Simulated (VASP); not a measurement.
# Ni (Fm-3m) in VASP: further runs, part 2 of 2

VASP 6.6.1. The steps go on from the part before.

### Step 4. Single point, PBEsol (volume scaled by 1.04)

INCAR

```
SYSTEM = Ni
PREC     = Accurate       ! precision mode
ENCUT    = 520            ! plane-wave cutoff, eV
EDIFF    = 1E-7           ! SCF threshold, eV
ISMEAR   = -1             ! smearing method
SIGMA    = 0.1            ! smearing width, eV
LREAL    = .False.        ! projectors in reciprocal space
LASPH    = .True.         ! aspherical terms in the spheres
NELM     = 60             ! most SCF steps
ALGO     = Normal         ! electronic algorithm
ISIF     = 2              ! what is computed and relaxed
LWAVE    = .False.        ! write WAVECAR
LCHARG   = .False.        ! write CHGCAR
GGA      = PS             ! functional
NBANDS   = 11             ! bands
```

KPOINTS

```
Automatic mesh
0
Gamma
  26 26 26
  0 0 0
```

POSCAR

```
Ni
1.0
    0.0000000000      1.7524178990      1.7524178990
    1.7524178990      0.0000000000      1.7524178990
    1.7524178990      1.7524178990      0.0000000000
Ni
1
Direct
    0.0000000000      0.0000000000      0.0000000000
```

Potentials or basis: VASP PAW PBE potentials, release 64 (Ni).

Run with:

```sh
> cat potpaw_PBE.64/Ni/POTCAR > POTCAR
> mpirun -np 1 vasp_std > vasp.out
```

OUTCAR:

```text
SYSTEM = Ni
   PREC = Accurate
   ENCUT = 520
   EDIFF = 1E-7
   ISMEAR = -1
   LREAL = .False.
   LASPH = .True.
   NELM = 60
   ISIF = 2
   GGA = PS

 ion  position               nearest neighbor table
   1  0.000  0.000  0.000-

  LATTYP: Found a face centered cubic cell.
 ALAT       =     3.5048357980

  Lattice vectors:

 A1 = (   0.0000000000,   1.7524178990,   1.7524178990)
 A2 = (   1.7524178990,   0.0000000000,   1.7524178990)
 A3 = (   1.7524178990,   1.7524178990,   0.0000000000)

Analysis of symmetry for initial positions (statically):
[... 33 lines left out ...]
                                     Primitive cell

  volume of cell :      10.7632

  direct lattice vectors                    reciprocal lattice vectors
     0.000000000  1.752417899  1.752417899    -0.285320071  0.285320071  0.285320071
     1.752417899  0.000000000  1.752417899     0.285320071 -0.285320071  0.285320071
     1.752417899  1.752417899  0.000000000     0.285320071  0.285320071 -0.285320071

  length of vectors
     2.478293160  2.478293160  2.478293160     0.494188860  0.494188860  0.494188860

  position of ions in fractional coordinates (direct lattice)
     0.000000000  0.000000000  0.000000000

  ion indices of the primitive-cell ions
   primitive index   ion index
                 1           1

----------------------------------------------------------------------------------------

 KPOINTS: Automatic mesh

Automatic generation of k-mesh.
 Grid dimensions read from file:
 generate k-points for:   26   26   26

 Generating k-lattice:

  Cartesian coordinates                     Fractional coordinates (reciprocal lattice)
    -0.010973849  0.010973849  0.010973849     0.038461538  0.000000000  0.000000000
     0.010973849 -0.010973849  0.010973849     0.000000000  0.038461538  0.000000000
     0.010973849  0.010973849 -0.010973849     0.000000000  0.000000000  0.038461538

  Length of vectors
     0.019007264  0.019007264  0.019007264

  Shift w.r.t. Gamma in fractional coordinates (k-lattice)
     0.000000000  0.000000000  0.000000000

 Subroutine IBZKPT returns following result:
 ===========================================

 Found    511 irreducible k-points:

 Following reciprocal coordinates:
            Coordinates               Weight
  0.000000  0.000000  0.000000      1.000000
  0.038462  0.000000  0.000000      8.000000
  0.076923  0.000000  0.000000      8.000000
  0.115385  0.000000  0.000000      8.000000
  0.153846  0.000000  0.000000      8.000000
  0.192308  0.000000  0.000000      8.000000
[... 16 lines left out ...]
  0.346154  0.038462  0.000000     24.000000
  0.384615  0.038462  0.000000     24.000000
 [... further k-points ...]
   k-points           NKPTS =    511   k-points in BZ     NKDIM =    511   number of bands    NBANDS=     11
   number of dos      NEDOS =    301   number of ions     NIONS =      1
   total plane-waves  NPLWV =   5832
   dimension x,y,z NGX =    18 NGY =   18 NGZ =   18
   dimension x,y,z NGXF=    36 NGYF=   36 NGZF=   36
   ions per type =               1
   NGX,Y,Z   is equivalent  to a cutoff of  12.07, 12.07, 12.07 a.u.
   NGXF,Y,Z  is equivalent  to a cutoff of  24.15, 24.15, 24.15 a.u.
 SYSTEM =  Ni
   PREC   = accura    normal or accurate (medium, high low for compatibility)
   ISTART =      0    job   : 0-new  1-cont  2-samecut
   ICHARG =      2    charge: 1-file 2-atom 10-const
   ISPIN  =      1    spin polarized calculation?
   LNONCOLLINEAR =      F non collinear calculations
   LSORBIT =      F    spin-orbit coupling
   LASPH  =      T    aspherical Exc in radial PAW
   ENCUT  =  520.0 eV  38.22 Ry    6.18 a.u.   4.61  4.61  4.61*2*pi/ulx,y,z
   NELM   =     60;   NELMIN=  2; NELMDL= -5     # of ELM steps
   EDIFF  = 0.1E-06   stopping-criterion for ELM
   LREAL  =      F    real-space projection
   EDIFFG = 0.1E-05   stopping-criterion for IOM
   NSW    =      0    number of steps for IOM
   IBRION =     -1    ionic relax: 0-MD 1-quasi-New 2-CG
   NFREE  =      0    steps in history (QN), initial steepest desc. (CG)
   ISIF   =      2    stress and relaxation
   ISYM   =      2    0-nonsym 1-usesym 2-fastsym
   POTIM  = 0.5000    time-step for ionic-motion
   TEBEG  =    0.0;   TEEND  =   0.0 temperature during run
   PSTRESS=    0.0 pullay stress
   NELECT =      10.0000    total number of electrons
   NUPDOWN=      -1.0000    fix difference up-down
   EMIN   =  10.00;   EMAX   =-10.00  energy-range for DOS
   EFERMI =   0.00;   METHOD = LEGACY
   ISMEAR =    -1;   SIGMA  =   0.10  broadening in eV -4-tet -1-fermi 0-gaus
   EFERMI_NEDOS =   21; number of points for ismear=-14 and -15
   IALGO  =     38    algorithm
   IMIX   =      4    mixing-type and parameters
     AMIX     =   0.40;   BMIX     =  1.00
     AMIX_MAG =   1.60;   BMIX_MAG =  1.00
  volume/ion in A,a.u.               =      10.76        72.63
  Fermi-wavevector in a.u.,A,eV,Ry     =   1.597450  3.018742 34.719960  2.551845
  Thomas-Fermi vector in A             =   2.695054
   LORBIT       =      0    0 simple, 1 ext, 2 COOP (PROOUT), +10 PAW based schemes
   GGA     = PS    functional components
   LHFCALC =     F    Hartree Fock is set to
   AEXX    =    0.0000 exact exchange contribution
   IVDW    =     0    specifies the selected vdW correction
   LEPSILON=     F    determine dielectric tensor
   LRPA    =     F    only Hartree local field effects (RPA)
 non-spin polarized calculation
  energy-cutoff  :      520.00
  volume of cell :       10.76
 maximum number of plane-waves:       303
   NGX =  9   NGY =  9   NGZ =  9

 number of electron      10.0000011 magnetization

 Free energy of the ion-electron system (eV)
  ---------------------------------------------------
  ext. energy  EPLUGINS =         0.00000000
  ---------------------------------------------------
  free energy    TOTEN  =        -6.12346069 eV

  energy without entropy =       -6.03563108  energy(sigma->0) =       -6.07954589

 E-fermi :   9.1823     XC(G=0): -13.4982

 val. band max:        9.1799438684   @ k =   0.5000   0.1923   0.0000
 cond. band min:       9.1827001654   @ k =   0.4615   0.1923   0.0000
 fundamental gap:      0.0027562970
 Fermi energy:         9.1823400200

 k-point     1 :       0.0000    0.0000    0.0000
  band No.  band energies     occupation
      1       0.1997      2.00000
      2       7.2690      2.00000
      3       7.2690      2.00000
      4       7.2690      2.00000
      5       8.4007      1.99919
      6       8.4007      1.99919
      7      33.0726      0.00000
      8      37.0522      0.00000
      9      37.0522      0.00000
     10      37.0522      0.00000
     11      40.0681      0.00000

 k-point     2 :       0.0385    0.0000    0.0000
  band No.  band energies     occupation
      1       0.2583      2.00000
      2       7.2525      2.00000
      3       7.2828      2.00000
      4       7.2828      2.00000
      5       8.3946      1.99924
      6       8.3946      1.99924
      7      32.9243      0.00000
      8      36.1114      0.00000
      9      36.9060      0.00000
     10      36.9060      0.00000
     11      40.2815      0.00000

 k-point     3 :       0.0769    0.0000    0.0000
  band No.  band energies     occupation
      1       0.4328      2.00000
      2       7.2050      2.00000
      3       7.3215      2.00000
      4       7.3215      2.00000
      5       8.3787      1.99935
      6       8.3787      1.99935
      7      32.2336      0.00000
      8      34.8410      0.00000
      9      36.5613      0.00000
     10      36.5613      0.00000
     11      40.8094      0.00000
[... 267 lines left out ...]
 k-point    23 :       0.3462    0.0385    0.0000
  band No.  band energies     occupation
      1       3.7817      2.00000
      2       7.0641      2.00000
      3       7.3577      2.00000
      4       7.4059      2.00000
      5       8.7644      1.96983
      6       8.8607      1.92287
      7      20.0474      0.00000
      8      32.0987      0.00000
      9      33.2374      0.00000
     10      35.5339      0.00000
     11      37.9239      0.00000

 k-point    24 :       0.3846    0.0385    0.0000
  band No.  band energies     occupation
      1       4.2156      2.00000
      2       7.2921      2.00000
      3       7.3521      2.00000
      4       7.4082      2.00000
      5       8.9523      1.81781
      6       8.9800      1.76655
      7      18.4388      0.00000
      8      31.8085      0.00000
      9      33.1875      0.00000
     10      34.9823      0.00000
     11      37.6746      0.00000

 [... further k-points ...]
[... 5 lines left out ...]
  --------------------------------------------------------------------------------------
  -------------------------------------------------------------------------------------
  Total       -0.5422295     -0.5422295     -0.5422295      0.0000000      0.0000000     -0.0000000
  in kB      -80.7143368    -80.7143368    -80.7143368      0.0000000      0.0000000     -0.0000000
  external PRESSURE =     -80.7143368 kB  Pullay stress =       0.0000000 kB

 VOLUME and BASIS-vectors are now :
 -----------------------------------------------------------------------------
  energy-cutoff  :      520.00
  volume of cell :       10.76
      direct lattice vectors                 reciprocal lattice vectors
     0.000000000  1.752417899  1.752417899    -0.285320071  0.285320071  0.285320071
     1.752417899  0.000000000  1.752417899     0.285320071 -0.285320071  0.285320071
     1.752417899  1.752417899  0.000000000     0.285320071  0.285320071 -0.285320071

 POSITION                                       TOTAL-FORCE (eV/Angst)
 -----------------------------------------------------------------------------------
      0.00000      0.00000      0.00000         0.000000      0.000000      0.000000
 -----------------------------------------------------------------------------------
    total drift:                                0.000000     -0.000000      0.000000

  FREE ENERGIE OF THE ION-ELECTRON SYSTEM (eV)
  ---------------------------------------------------
  free  energy   TOTEN  =        -6.1234606932 eV

  energy  without entropy=       -6.0356310833  energy(sigma->0) =       -6.07954589
```

It took 26 s on 1 thread of AMD EPYC 9R45 (Zen 5), shared host; peak memory 0.14 GiB.

What came out:

```yaml
Free_energy: -6.1235 eV
Pressure: -8.1 GPa
Band_gap_on_the_k_mesh: zero (band 5 reaches 9.33 eV, above the bottom of band 6 at 8.35 eV)
```

Levels at points of the mesh, in eV from the Fermi level:
```csv
k point,band 3,band 4,band 5,band 6,band 7,band 8
"(0.00, 0.00, 0.00)",-1.91,-1.91,-0.78,-0.78,23.89,27.87
"(0.50, 0.00, 0.00)",-1.95,-0.22,-0.04,-0.04,6.10,22.38
"(0.50, 0.50, 0.00)",-0.04,0.15,0.15,2.55,9.59,15.04
```

Caveat: the PAW data sets were made with another functional, which shifts forces and pressure a little; the run has no spin polarisation. Spin polarisation is off, so any magnetic state and its effect on volume and gap are missing.

### Step 5. Single point, PBEsol (volume scaled by 1.08)

INCAR

```
SYSTEM = Ni
PREC = Accurate ; ENCUT = 520
EDIFF = 1E-6 ; ISMEAR = -1
SIGMA = 0.1 ; LREAL = .False.
LASPH = .True. ; NELM = 60
ALGO = Normal ; ISIF = 2
LWAVE = .False. ; LCHARG = .False.
GGA = PS ; NBANDS = 11
```

KPOINTS is that of step 4.

POSCAR

```
Ni
1.0
    0.0000000000      1.7746027592      1.7746027592
    1.7746027592      0.0000000000      1.7746027592
    1.7746027592      1.7746027592      0.0000000000
Ni
1
Direct
    0.0000000000      0.0000000000      0.0000000000
```

Run with:

```sh
> cat potpaw_PBE.64/Ni/POTCAR > POTCAR
> mpirun -np 1 vasp_std > vasp.out
```

It took 31 s on 1 thread of AMD EPYC 9R45 (Zen 5), shared host; peak memory 0.15 GiB.

It converged, with:

| Property | Result |
| --- | --- |
| Free energy | -6.0939 eV |
| Pressure | -14.5 GPa |
| Band gap on the k mesh | zero (band 5 reaches 8.78 eV, above the bottom of band 6 at 7.87 eV) |

Levels at points of the mesh, in eV from the Fermi level:
| k point | band 1 | band 2 | band 3 | band 4 | band 5 | band 6 | band 7 | band 8 | band 9 | band 10 |
| --- | --- | --- | --- | --- | --- | --- | --- | --- | --- | --- |
| (0.00, 0.00, 0.00) | -8.72 | -1.81 | -1.81 | -1.81 | -0.74 | -0.74 | 23.57 | 27.26 | 27.26 | 27.26 |
| (0.50, 0.00, 0.00) | -4.32 | -1.85 | -1.85 | -0.15 | -0.04 | -0.04 | 5.83 | 22.08 | 24.35 | 24.35 |
| (0.50, 0.50, 0.00) | -4.14 | -3.58 | -0.05 | 0.13 | 0.13 | 2.54 | 9.26 | 14.69 | 14.69 | 19.62 |

Caveat: the PAW data sets were made with another functional, which shifts forces and pressure a little; the run has no spin polarisation. Spin polarisation is off, so any magnetic state and its effect on volume and gap are missing.

### Step 6. Overview

```csv
cell,gap on the mesh (eV),pressure (GPa)
"a = 2.446 Å, angles 60.0°, 1 atom",none,0.1
"a = 2.478 Å, angles 60.0°, 1 atom",none,-8.1
"a = 2.510 Å, angles 60.0°, 1 atom",none,-14.5
```

Alike in all rows: task single point; level PBEsol; potentials or basis VASP PAW PBE potentials, release 64 (Ni); no spin polarisation; k mesh 26 × 26 × 26; cutoff (eV) 520; smearing fermi-dirac 0.1 eV.

Caveats: the PAW data sets were made with another functional, which shifts forces and pressure a little; the run has no spin polarisation.

Total energies depend on the potentials used, so only differences within one code and one set of settings carry meaning.
